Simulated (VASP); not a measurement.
# H12CO5 in VASP: notebook

H12CO5 is run at these levels: PBE+D3(BJ); tasks: single point.

Program: VASP 6.6.1. These are calculated values, not measurements. Logs are shortened: lines on timing, memory, paths and dates and some standing lists are left out, and cuts for length are marked.

## Step 1: The cell of the first run

The cell holds a disordered packing, 18 atoms: a = 6.241 Å, b = 6.241 Å, c = 6.241 Å, α = 90.00°, β = 90.00°, γ = 90.00°.

## Step 2: Single point, PBE+D3(BJ)

Contents of INCAR:

```
PREC     = Accurate       # precision mode
ENCUT    = 520            # plane-wave cutoff, eV
EDIFF    = 1E-6           # SCF threshold, eV
ISMEAR   = -1             # smearing method
SIGMA    = 0.05           # smearing width, eV
LREAL    = False          # projectors in reciprocal space
LASPH    = True           # aspherical terms in the spheres
NELM     = 120            # most SCF steps
ALGO     = Normal         # electronic algorithm
ISIF     = 2              # what is computed and relaxed
LWAVE    = False          # write WAVECAR
LCHARG   = False          # write CHGCAR
GGA      = PE             # functional
IVDW     = 12             # dispersion correction
NBANDS   = 38             # bands
GGA_COMPAT= False
```

Contents of KPOINTS:

```
regular mesh
0
Gamma
  1 1 1
```

Contents of POSCAR:

```
H12CO5
1.0
    6.2411070000      0.0000000000      0.0000000000
    0.0000000000      6.2411070000      0.0000000000
    0.0000000000      0.0000000000      6.2411070000
O H C
5 12 1
Direct
    0.3754301921      0.8512752625      0.3890175253
    0.7988326430      0.6793346116      0.1873065147
    0.2257612311      0.3728505216      0.6562297362
    0.5662136541      0.6915119385      0.7913820417
    0.0084279920      1.0564632204      0.9906415641
    0.4997190402      0.8115066766      0.3030552112
    0.3401640126      0.9923239579      0.3471499527
    0.9001768436      0.7925036376      0.1593627541
    0.7096817920      0.6918804629      0.0525708019
    0.2355671838      0.5216222058      0.6103724868
    0.3624837709      0.3524695218      0.7282522155
    0.4725603967      0.7443070596      0.6738708373
    0.6984017419      0.7608906561      0.7564042725
    0.1602920764      0.7729878690      0.9574743711
    0.0157824565      1.1976400981      0.9186831759
    0.2015187370      0.9588683546      0.7468867302
    0.3377285472      1.0105579026      1.0141950779
    0.1937156341      0.9487099003      0.9204937522
```

Potentials or basis: VASP PAW PBE potentials, release 64 (O, H, C).

Started as:

```sh
$ cat potpaw_PBE.64/O/POTCAR potpaw_PBE.64/H/POTCAR potpaw_PBE.64/C/POTCAR > POTCAR
$ mpirun -np 1 vasp_gam > vasp.out
```

OUTCAR:

```text
PREC = Accurate
   ENCUT = 520
   EDIFF = 1E-6
   ISMEAR = -1
   LREAL = False
   LASPH = True
   NELM = 120
   ISIF = 2
   GGA = PE
   IVDW = 12
 IVDW          = 12

 ion  position               nearest neighbor table
   1  0.375  0.851  0.389-   7 0.94   6 0.98
   2  0.799  0.679  0.187-   8 0.96   9 1.01
   3  0.226  0.373  0.656-  11 0.97  10 0.97
   4  0.566  0.692  0.791-  13 0.96  12 0.99
   5  0.008  0.056  0.991-  15 0.99  18 1.41
   6  0.500  0.812  0.303-   1 0.98
   7  0.340  0.992  0.347-   1 0.94
   8  0.900  0.793  0.159-   2 0.96
   9  0.710  0.692  0.053-   2 1.01
  10  0.236  0.522  0.610-   3 0.97
  11  0.362  0.352  0.728-   3 0.97
  12  0.473  0.744  0.674-   4 0.99
  13  0.698  0.761  0.756-   4 0.96
  14  0.160  0.773  0.957-  18 1.14
  15  0.016  0.198  0.919-   5 0.99
  16  0.202  0.959  0.747-  18 1.09
  17  0.338  0.011  0.014-  18 1.14
  18  0.194  0.949  0.920-  16 1.09  17 1.14  14 1.14   5 1.41

  LATTYP: Found a simple cubic cell.
 ALAT       =     6.2411070000

  Lattice vectors:

 A1 = (   6.2411070000,   0.0000000000,   0.0000000000)
 A2 = (   0.0000000000,   6.2411070000,   0.0000000000)
 A3 = (   0.0000000000,   0.0000000000,   6.2411070000)

Analysis of symmetry for initial positions (statically):
=====================================================================
 Subroutine PRICEL returns:
 Original cell was already a primitive cell.

 Routine SETGRP: Setting up the symmetry group for a
 simple cubic supercell.

 Subroutine GETGRP returns: Found  1 space group operations
 (whereof  1 operations were pure point group operations)
 out of a pool of 48 trial point group operations.

The static configuration has the point symmetry C_1 .

Analysis of symmetry for dynamics (positions and initial velocities):
=====================================================================
 Subroutine PRICEL returns:
 Original cell was already a primitive cell.

 Routine SETGRP: Setting up the symmetry group for a
 simple cubic supercell.

 Subroutine GETGRP returns: Found  1 space group operations
 (whereof  1 operations were pure point group operations)
 out of a pool of 48 trial point group operations.

The dynamic configuration has the point symmetry C_1 .

 Subroutine INISYM returns: Found  1 space group operations
 (whereof  1 operations are pure point group operations),
 and found     1 'primitive' translations

----------------------------------------------------------------------------------------

                                     Primitive cell

  volume of cell :     243.1000

  direct lattice vectors                    reciprocal lattice vectors
     6.241107000  0.000000000  0.000000000     0.160227985  0.000000000  0.000000000
     0.000000000  6.241107000  0.000000000     0.000000000  0.160227985  0.000000000
     0.000000000  0.000000000  6.241107000     0.000000000  0.000000000  0.160227985

  length of vectors
     6.241107000  6.241107000  6.241107000     0.160227985  0.160227985  0.160227985

  position of ions in fractional coordinates (direct lattice)
     0.375430192  0.851275263  0.389017525
     0.798832643  0.679334612  0.187306515
     0.225761231  0.372850522  0.656229736
     0.566213654  0.691511938  0.791382042
     0.008427992  0.056463220  0.990641564
     0.499719040  0.811506677  0.303055211
[... 10 lines left out ...]
     0.337728547  0.010557903  0.014195078
     0.193715634  0.948709900  0.920493752

  ion indices of the primitive-cell ions
   primitive index   ion index
                 1           1
                 2           2
                 3           3
                 4           4
                 5           5
                 6           6
[... 10 lines left out ...]
                17          17
                18          18

----------------------------------------------------------------------------------------

 KPOINTS: regular mesh

Automatic generation of k-mesh.
 Grid dimensions read from file:
 generate k-points for:    1    1    1

 Generating k-lattice:

  Cartesian coordinates                     Fractional coordinates (reciprocal lattice)
     0.160227985  0.000000000  0.000000000     1.000000000  0.000000000  0.000000000
     0.000000000  0.160227985  0.000000000     0.000000000  1.000000000  0.000000000
     0.000000000  0.000000000  0.160227985     0.000000000  0.000000000  1.000000000

  Length of vectors
     0.160227985  0.160227985  0.160227985

  Shift w.r.t. Gamma in fractional coordinates (k-lattice)
     0.000000000  0.000000000  0.000000000

 Subroutine IBZKPT returns following result:
 ===========================================

 Found      1 irreducible k-points:

 Following reciprocal coordinates:
            Coordinates               Weight
  0.000000  0.000000  0.000000      1.000000
   k-points           NKPTS =      1   k-points in BZ     NKDIM =      1   number of bands    NBANDS=     38
   number of dos      NEDOS =    301   number of ions     NIONS =     18
   total plane-waves  NPLWV = 110592
   dimension x,y,z NGX =    48 NGY =   48 NGZ =   48
   dimension x,y,z NGXF=    96 NGYF=   96 NGZF=   96
   ions per type =               5  12   1
   NGX,Y,Z   is equivalent  to a cutoff of  12.79, 12.79, 12.79 a.u.
   NGXF,Y,Z  is equivalent  to a cutoff of  25.57, 25.57, 25.57 a.u.
 SYSTEM =  unknown system
   PREC   = accura    normal or accurate (medium, high low for compatibility)
   ISTART =      0    job   : 0-new  1-cont  2-samecut
   ICHARG =      2    charge: 1-file 2-atom 10-const
   ISPIN  =      1    spin polarized calculation?
   LNONCOLLINEAR =      F non collinear calculations
   LSORBIT =      F    spin-orbit coupling
   LASPH  =      T    aspherical Exc in radial PAW
   ENCUT  =  520.0 eV  38.22 Ry    6.18 a.u.  11.60 11.60 11.60*2*pi/ulx,y,z
   NELM   =    120;   NELMIN=  2; NELMDL= -5     # of ELM steps
   EDIFF  = 0.1E-05   stopping-criterion for ELM
   LREAL  =      F    real-space projection
   EDIFFG = 0.1E-04   stopping-criterion for IOM
   NSW    =      0    number of steps for IOM
   IBRION =     -1    ionic relax: 0-MD 1-quasi-New 2-CG
   NFREE  =      0    steps in history (QN), initial steepest desc. (CG)
   ISIF   =      2    stress and relaxation
   ISYM   =      2    0-nonsym 1-usesym 2-fastsym
   POTIM  = 0.5000    time-step for ionic-motion
   TEBEG  =    0.0;   TEEND  =   0.0 temperature during run
   PSTRESS=    0.0 pullay stress
   NELECT =      46.0000    total number of electrons
   NUPDOWN=      -1.0000    fix difference up-down
   EMIN   =  10.00;   EMAX   =-10.00  energy-range for DOS
   EFERMI =   0.00;   METHOD = LEGACY
   ISMEAR =    -1;   SIGMA  =   0.05  broadening in eV -4-tet -1-fermi 0-gaus
   EFERMI_NEDOS =   21; number of points for ismear=-14 and -15
   IALGO  =     38    algorithm
   IMIX   =      4    mixing-type and parameters
     AMIX     =   0.40;   BMIX     =  1.00
     AMIX_MAG =   1.60;   BMIX_MAG =  1.00
  volume/ion in A,a.u.               =      13.51        91.14
  Fermi-wavevector in a.u.,A,eV,Ry     =   0.939866  1.776089 12.018674  0.883348
  Thomas-Fermi vector in A             =   2.067220
   LORBIT       =      0    0 simple, 1 ext, 2 COOP (PROOUT), +10 PAW based schemes
   GGA     = PE    functional components
   LHFCALC =     F    Hartree Fock is set to
   AEXX    =    0.0000 exact exchange contribution
   IVDW    =    12    specifies the selected vdW correction
   LEPSILON=     F    determine dielectric tensor
   LRPA    =     F    only Hartree local field effects (RPA)
 non-spin polarized calculation
  energy-cutoff  :      520.00
  volume of cell :      243.10
 maximum number of plane-waves:      3310
 NGX is ok and might be reduce to    48

 number of electron      46.0000008 magnetization

 Free energy of the ion-electron system (eV)
  ---------------------------------------------------
  ext. energy  EPLUGINS =         0.00000000
  ---------------------------------------------------
  free energy    TOTEN  =       -87.91501751 eV

  energy without entropy =      -87.91501751  energy(sigma->0) =      -87.91501751

 E-fermi :  -2.9587     XC(G=0):  -5.6869

 val. band max:       -4.1913862587   @ k =   0.0000   0.0000   0.0000
 cond. band min:       0.2133576298   @ k =   0.0000   0.0000   0.0000
 fundamental gap:      4.4047438886
 Fermi energy:        -2.9587017034

 k-point     1 :       0.0000    0.0000    0.0000
  band No.  band energies     occupation
      1     -23.5499      2.00000
      2     -23.4289      2.00000
      3     -23.2590      2.00000
      4     -23.0456      2.00000
      5     -22.4618      2.00000
      6     -14.3949      2.00000
[... 27 lines left out ...]
     34       6.1959      0.00000
     35       6.3818      0.00000
 [bands above 35 left out]

------------------------ aborting loop because EDIFF is reached ----------------------------------------

 Edisp (eV)   -0.48505

 E8    (eV) :    -0.1032

  FORCE on cell =-STRESS in cart. coord.  units (eV):
  Direction    XX          YY          ZZ          XY          YZ          ZX
  --------------------------------------------------------------------------------------
  -------------------------------------------------------------------------------------
  Total       1.04092    -0.22162    -0.81614    -1.59948     0.40700    -2.26702
  in kB       6.86027    -1.46063    -5.37888   -10.54157     2.68239   -14.94107
  external pressure =        0.01 kB  Pullay stress =        0.00 kB

 VOLUME and BASIS-vectors are now :
 -----------------------------------------------------------------------------
  energy-cutoff  :      520.00
  volume of cell :      243.10
      direct lattice vectors                 reciprocal lattice vectors
     6.241107000  0.000000000  0.000000000     0.160227985  0.000000000  0.000000000
     0.000000000  6.241107000  0.000000000     0.000000000  0.160227985  0.000000000
     0.000000000  0.000000000  6.241107000     0.000000000  0.000000000  0.160227985

 POSITION                                       TOTAL-FORCE (eV/Angst)
 -----------------------------------------------------------------------------------
      2.34310      5.31290      2.42790         0.359879     -1.535044      0.769196
      4.98560      4.23980      1.16900        -1.324848     -0.087961     -1.142129
      1.40900      2.32700      4.09560         0.004528     -0.065148      0.112928
      3.53380      4.31580      4.93910        -0.842156     -0.211382     -0.347887
      0.05260      0.35239      6.18270        -0.691518      1.279368     -0.141223
      3.11880      5.06470      1.89140         0.376882     -0.182903     -0.038556
[... 10 lines left out ...]
      2.10780      0.06589      0.08859        -0.509671     -0.569415     -1.081495
      1.20900      5.92100      5.74490         0.100576     -1.463601      0.818208
 -----------------------------------------------------------------------------------
    total drift:                               -0.000480      0.000109     -0.000514

  FREE ENERGIE OF THE ION-ELECTRON SYSTEM (eV)
  ---------------------------------------------------
  free  energy   TOTEN  =       -88.4000642392 eV

  energy  without entropy=      -88.4000642392  energy(sigma->0) =      -88.40006424
```

Wall time 27 s (1 thread of Intel Xeon 8481C, shared host); peak memory 0.31 GiB.

What came out:

```yaml
Free_energy: -88.4001 eV
Pressure: 0.0 GPa
Largest_force: 1.754 eV/Å
Dispersion_energy_per_atom: -0.027 eV
```

Forces on the atoms (eV/Å):
```
O    0.360 -1.535  0.769
O   -1.325 -0.088 -1.142
O    0.005 -0.065  0.113
O   -0.842 -0.211 -0.348
O   -0.692  1.279 -0.141
H    0.377 -0.183 -0.039
H   -0.430  1.453 -0.220
H    0.454  0.636  0.252
H    0.408 -0.499  1.156
H   -0.257 -0.042 -0.220
H    0.137  0.001  0.042
H    0.292  0.018  0.278
H    0.923  0.350 -0.346
H    0.724  0.971 -0.003
H   -0.311 -0.312  0.417
H    0.586  0.261 -0.304
H   -0.510 -0.569 -1.081
C    0.101 -1.464  0.818
```

Stress tensor (GPa, compression positive):
```
 0.69 -1.05 -1.49
-1.05 -0.15  0.27
-1.49  0.27 -0.54
```

Levels at points of the mesh, in eV from the Fermi level:
```tsv
k point	band 21	band 22	band 23	band 24	band 25	band 26
(0.00, 0.00, 0.00)	-2.05	-1.65	-1.23	3.17	6.17	6.28
```

Caveat: the k points lie up to 1.01 Å⁻¹ apart, too coarse for converged energies, forces and pressures; the atoms stand as in a frame of molecular dynamics.

## Step 3: Single point, PBE+D3(BJ)

Contents of INCAR:

```
ALGO = Normal ; EDIFF = 1E-6
ENCUT = 520 ; GGA = PE
GGA_COMPAT = False ; ISIF = 2
ISMEAR = -1 ; IVDW = 12
LASPH = True ; LCHARG = False
LREAL = False ; LWAVE = False
NBANDS = 38 ; NELM = 120
PREC = Accurate ; SIGMA = 0.05
```

Contents of KPOINTS:

```
k-points
0
Gamma
  1 1 1
```

Contents of POSCAR:

```
H12CO5
1.0
    6.2411070000      0.0000000000      0.0000000000
    0.0000000000      6.2411070000      0.0000000000
    0.0000000000      0.0000000000      6.2411070000
O H C
5 12 1
Direct
    0.3760070129      0.8185086396      0.3795480513
    0.7656974957      0.7113321403      0.1630479977
    0.2299431816      0.3980543836      0.6793987028
    0.5775577954      0.7258007273      0.7937053475
   -0.0075146925      1.0361943803      0.9826461876
    0.5196193560      0.7872321369      0.3156491308
    0.3073493212      0.9307643660      0.3007479282
    0.8341949593      0.8501055983      0.1081859356
    0.6880830596      0.6670771708      0.0386790356
    0.2223804207      0.5298579242      0.5989962999
    0.3740522314      0.3874152454      0.7318893908
    0.4831354438      0.7736127581      0.6804882531
    0.7173086441      0.7399328356      0.7244868579
    0.1949013212      0.7775703894      0.9632105330
    0.0087804936      1.1903176792      0.9575705079
    0.1971124674      0.9469473925      0.7323220063
    0.3180044822      1.0135541660      0.9957207912
    0.1910558495      0.9368530294      0.9025161722
```

Potentials or basis: VASP PAW PBE potentials, release 64 (O, H, C).

Started as:

```sh
$ cat potpaw_PBE.64/O/POTCAR potpaw_PBE.64/H/POTCAR potpaw_PBE.64/C/POTCAR > POTCAR
$ mpirun -np 1 vasp_gam > vasp.out
```

Run time: 26 s. Hardware: 1 thread of Intel Xeon 8481C, shared host; peak memory 0.31 GiB.

It converged, with:

```yaml
Free_energy: -88.5288 eV
Pressure: 0.8 GPa
Largest_force: 2.467 eV/Å
Dispersion_energy_per_atom: -0.027 eV
```

Forces in eV/Å, atoms in the order of the input:
```
O    0.641 -0.934  0.940
O    1.108  1.482  0.970
O   -0.888 -0.615  0.134
O    0.610 -0.320 -0.445
O    0.416 -0.013 -0.369
H   -0.261  0.198 -0.338
H   -0.092  0.474 -0.294
H   -0.469 -1.075  0.620
H   -0.759 -0.362 -0.727
H    0.150  0.344 -0.347
H    0.650  0.231  0.114
H   -0.560  0.224 -0.593
H    0.008  0.002  0.121
H   -0.381 -1.223  0.027
H   -0.173 -0.198 -0.034
H    0.331  0.236 -0.941
H    0.639  0.374 -0.778
C   -0.970  1.174  1.940
```

Stress tensor (GPa, compression positive):
```
 0.64  0.16  1.19
 0.16  0.05 -0.07
 1.19 -0.07  1.78
```

Levels at points of the mesh, in eV from the Fermi level:
| k point | band 21 | band 22 | band 23 | band 24 | band 25 | band 26 |
| --- | --- | --- | --- | --- | --- | --- |
| (0.00, 0.00, 0.00) | -1.66 | -1.37 | -1.28 | 3.44 | 6.13 | 6.39 |

Caveat: the k points lie up to 1.01 Å⁻¹ apart, too coarse for converged energies, forces and pressures.

(Continued in part 2 of 2.)
